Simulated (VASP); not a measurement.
# Ta (Im-3m) in VASP: relaxation of cell and atoms with r2SCAN

Aim: the relaxation of cell and atoms of Ta with r2SCAN.

Everything below comes from runs of VASP 6.6.1. Logs are shortened: lines on timing, memory, paths and dates and some standing lists are left out, and cuts for length are marked.

## (1) The cell of the first run

The structure is cubic, space group Im-3m (No. 229). Conventional cell: a = 3.292 Å, b = 3.292 Å, c = 3.292 Å, α = 90.00°, β = 90.00°, γ = 90.00°. Within 3.8 Å of Ta (site symmetry m-3m) lie 14 Ta at 2.85 to 3.29 Å.

## (2) Relaxation of cell and atoms, r2SCAN

The input, POSCAR:

```
Ta
1.0
   -1.6457821189      1.6457821189      1.6457821189
    1.6457821189     -1.6457821189      1.6457821189
    1.6457821189      1.6457821189     -1.6457821189
Ta
1
Direct
    0.0000000000      0.0000000000      0.0000000000
```

The input, INCAR.step1:

```
PREC = Accurate
ENCUT = 600
ISMEAR = 0
SIGMA = 0.1
LREAL = F
LASPH = T
NELM = 100
GGA = PE
ALGO = Normal
EDIFF = 1E-4
LWAVE = T
LCHARG = F
```

The input, INCAR.step2:

```
PREC = Accurate
ENCUT = 600
EDIFF = 1E-7
ISMEAR = 0
SIGMA = 0.1
LREAL = F
LASPH = T
NELM = 100
ALGO = Normal
ISIF = 3
LWAVE = F
LCHARG = F
METAGGA = R2SCAN
LMIXTAU = T
IBRION = 2
NSW = 80
EDIFFG = -0.01
ISTART = 1
```

The input, KPOINTS:

```
Automatic mesh
0
Gamma
  18 18 18
```

Potentials or basis: VASP PAW PBE potentials, release 64 (Ta_pv).

Started as:

```bash
$ cat potpaw_PBE.64/Ta_pv/POTCAR > POTCAR
$ cp INCAR.step1 INCAR
$ mpirun -np 1 vasp_std > vasp.out
$ cp INCAR.step2 INCAR
$ mpirun -np 1 vasp_std > vasp.out
```

OUTCAR:

```text
PREC = Accurate
   ENCUT = 600
   EDIFF = 1E-7
   ISMEAR = 0
   LREAL = F
   LASPH = T
   NELM = 100
   ISIF = 3
   METAGGA = R2SCAN
   IBRION = 2
   NSW = 80
   EDIFFG = -0.01
   ISTART = 1

 ion  position               nearest neighbor table
   1  0.000  0.000  0.000-

  LATTYP: Found a body centered cubic cell.
 ALAT       =     3.2915642378

  Lattice vectors:

 A1 = (  -1.6457821189,   1.6457821189,   1.6457821189)
 A2 = (   1.6457821189,  -1.6457821189,   1.6457821189)
 A3 = (   1.6457821189,   1.6457821189,  -1.6457821189)

Analysis of symmetry for initial positions (statically):
=====================================================================
 Subroutine PRICEL returns:
 Original cell was already a primitive cell.

 Routine SETGRP: Setting up the symmetry group for a
 body centered cubic supercell.

 Subroutine GETGRP returns: Found 48 space group operations
 (whereof 48 operations were pure point group operations)
 out of a pool of 48 trial point group operations.

The static configuration has the point symmetry O_h .

Analysis of symmetry for dynamics (positions and initial velocities):
=====================================================================
 Subroutine PRICEL returns:
 Original cell was already a primitive cell.

 Routine SETGRP: Setting up the symmetry group for a
 body centered cubic supercell.

 Subroutine GETGRP returns: Found 48 space group operations
 (whereof 48 operations were pure point group operations)
 out of a pool of 48 trial point group operations.

The dynamic configuration has the point symmetry O_h .

 Subroutine INISYM returns: Found 48 space group operations
 (whereof 48 operations are pure point group operations),
 and found     1 'primitive' translations

----------------------------------------------------------------------------------------

                                     Primitive cell

  volume of cell :      17.8311

  direct lattice vectors                    reciprocal lattice vectors
    -1.645782119  1.645782119  1.645782119     0.000000000  0.303806922  0.303806922
     1.645782119 -1.645782119  1.645782119     0.303806922  0.000000000  0.303806922
     1.645782119  1.645782119 -1.645782119     0.303806922  0.303806922  0.000000000

  length of vectors
     2.850578248  2.850578248  2.850578248     0.429647870  0.429647870  0.429647870

[... 93 lines left out ...]
   ISMEAR =     0;   SIGMA  =   0.10  broadening in eV -4-tet -1-fermi 0-gaus
   EFERMI_NEDOS =   21; number of points for ismear=-14 and -15
   IALGO  =     38    algorithm
   IMIX   =      4    mixing-type and parameters
     AMIX     =   0.40;   BMIX     =  1.00
     AMIX_MAG =   1.60;   BMIX_MAG =  1.00
  volume/ion in A,a.u.               =      17.83       120.33
  Fermi-wavevector in a.u.,A,eV,Ry     =   1.393628  2.633574 26.425205  1.942198
  Thomas-Fermi vector in A             =   2.517255
   LORBIT       =      0    0 simple, 1 ext, 2 COOP (PROOUT), +10 PAW based schemes
   METAGGA = R2SCAN    functional components
   LHFCALC =     F    Hartree Fock is set to
   AEXX    =    0.0000 exact exchange contribution
   IVDW    =     0    specifies the selected vdW correction
   LEPSILON=     F    determine dielectric tensor
   LRPA    =     F    only Hartree local field effects (RPA)
 conjugate gradient relaxation of ions
 non-spin polarized calculation
 Gauss-broadening in eV      SIGMA  =   0.10
  energy-cutoff  :      600.00
  volume of cell :       17.83
 maximum number of plane-waves:       610
   NGX = 11   NGY = 11   NGZ = 11

--------------------------------------- Ionic step        1  -------------------------------------------

 number of electron      11.0000002 magnetization

 Free energy of the ion-electron system (eV)
  ---------------------------------------------------
  ext. energy  EPLUGINS =         0.00000000
  ---------------------------------------------------
  free energy    TOTEN  =       -48.58083650 eV

  energy without entropy =      -48.57542705  energy(sigma->0) =      -48.57813178

------------------------ aborting loop because EDIFF is reached ----------------------------------------

  FORCE on cell =-STRESS in cart. coord.  units (eV):
  Direction    XX          YY          ZZ          XY          YZ          ZX
  --------------------------------------------------------------------------------------
  -------------------------------------------------------------------------------------
  Total        0.3451507      0.3451507      0.3451507      0.0000000      0.0000000      0.0000000
  in kB       31.0128935     31.0128935     31.0128935      0.0000000      0.0000000      0.0000000
  external PRESSURE =      31.0128935 kB  Pullay stress =       0.0000000 kB
[... 57 lines left out ...]
--------------------------------------- Ionic step        3  -------------------------------------------

 number of electron      11.0000002 magnetization

 Free energy of the ion-electron system (eV)
  ---------------------------------------------------
  ext. energy  EPLUGINS =         0.00000000
  ---------------------------------------------------
  free energy    TOTEN  =       -48.58336941 eV

  energy without entropy =      -48.57780656  energy(sigma->0) =      -48.58058799

 E-fermi :   5.2853     XC(G=0): -13.7429

 val. band max:        5.2757171114   @ k =   0.3333   0.1111  -0.0000
 cond. band min:       5.3205841724   @ k =   0.1111   0.1111   0.0000
 fundamental gap:      0.0448670609
 Fermi energy:         5.2852530473

 k-point     1 :       0.0000    0.0000    0.0000
  band No.  band energies     occupation
      1     -28.9568      2.00000
      2     -28.9568      2.00000
      3     -28.9568      2.00000
      4      -3.0253      2.00000
      5       6.1272      0.00000
      6       6.1272      0.00000
      7       6.1272      0.00000
      8       9.5990      0.00000
      9       9.5990      0.00000
[... 265 lines left out ...]
 k-point    24 :       0.3889    0.1111    0.0000
  band No.  band energies     occupation
      1     -30.0972      2.00000
      2     -29.3793      2.00000
      3     -29.0177      2.00000
      4       1.1495      2.00000
      5       3.8484      2.00000
      6       5.8352      0.00000
      7       9.3112      0.00000
      8      10.6501      0.00000
      9      13.4332      0.00000

 [... further k-points ...]

------------------------ aborting loop because EDIFF is reached ----------------------------------------

  FORCE on cell =-STRESS in cart. coord.  units (eV):
  Direction    XX          YY          ZZ          XY          YZ          ZX
  --------------------------------------------------------------------------------------
  -------------------------------------------------------------------------------------
  Total       -0.0031150     -0.0031150     -0.0031150      0.0000000      0.0000000      0.0000000
  in kB       -0.2757350     -0.2757350     -0.2757350      0.0000000      0.0000000      0.0000000
  external PRESSURE =      -0.2757350 kB  Pullay stress =       0.0000000 kB
[... 16 lines left out ...]
  FREE ENERGIE OF THE ION-ELECTRON SYSTEM (eV)
  ---------------------------------------------------
  free  energy   TOTEN  =       -48.5833694069 eV

  energy  without entropy=      -48.5778065648  energy(sigma->0) =      -48.58058799

 reached required accuracy - stopping structural energy minimisation
```

OUTCAR.step1:

```text
PREC = Accurate
   ENCUT = 600
   ISMEAR = 0
   LREAL = F
   LASPH = T
[... 503 lines left out ...]

 POSITION                                       TOTAL-FORCE (eV/Angst)
 -----------------------------------------------------------------------------------
      0.00000      0.00000      0.00000        -0.000000      0.000000      0.000000
 -----------------------------------------------------------------------------------
    total drift:                               -0.000000      0.000000      0.000000

  FREE ENERGIE OF THE ION-ELECTRON SYSTEM (eV)
  ---------------------------------------------------
  free  energy   TOTEN  =       -11.8092864248 eV

  energy  without entropy=      -11.8032615882  energy(sigma->0) =      -11.80627401
```

It took 3.8 min on 1 thread of AMD EPYC 9R45 (Zen 5), shared host; peak memory 0.16 GiB.

What came out:

- Free energy: -48.5834 eV
- Relaxed volume: 18.10 Å³/atom
- Relaxed cell: a = 2.865 Å, b = 2.865 Å, c = 2.865 Å, α = 109.47°, β = 109.47°, γ = 109.47°
- Space group after relaxing (to 0.1 Å): Im-3m (No. 229)
- Energy gained by relaxing: 2.5 meV/atom
- Ionic steps: 3
- Pressure after relaxing: 0.0 GPa
- Band gap on the k mesh: zero (an odd number of electrons rules out a gap without spin polarisation)

The path:
```csv
step,energy change (eV),largest force (eV/Å),pressure (GPa),volume (Å³)
1,0.0000,0.0000,3.10,17.83
2,0.0110,0.0000,-6.60,18.74
3,-0.0025,0.0000,-0.03,18.10
```

Final structure:
```
Ta
1.0
    -1.65401    1.65401    1.65401
     1.65401   -1.65401    1.65401
     1.65401    1.65401   -1.65401
Ta
1
Direct
  0.00000 0.00000 0.00000
```

Caveat: the PAW data sets were made with another functional, which shifts forces and pressure a little; spin-orbit coupling is left out, which moves the levels of the heavy elements.

The gap in the log of VASP goes by the Fermi energy; the results here count the filled bands.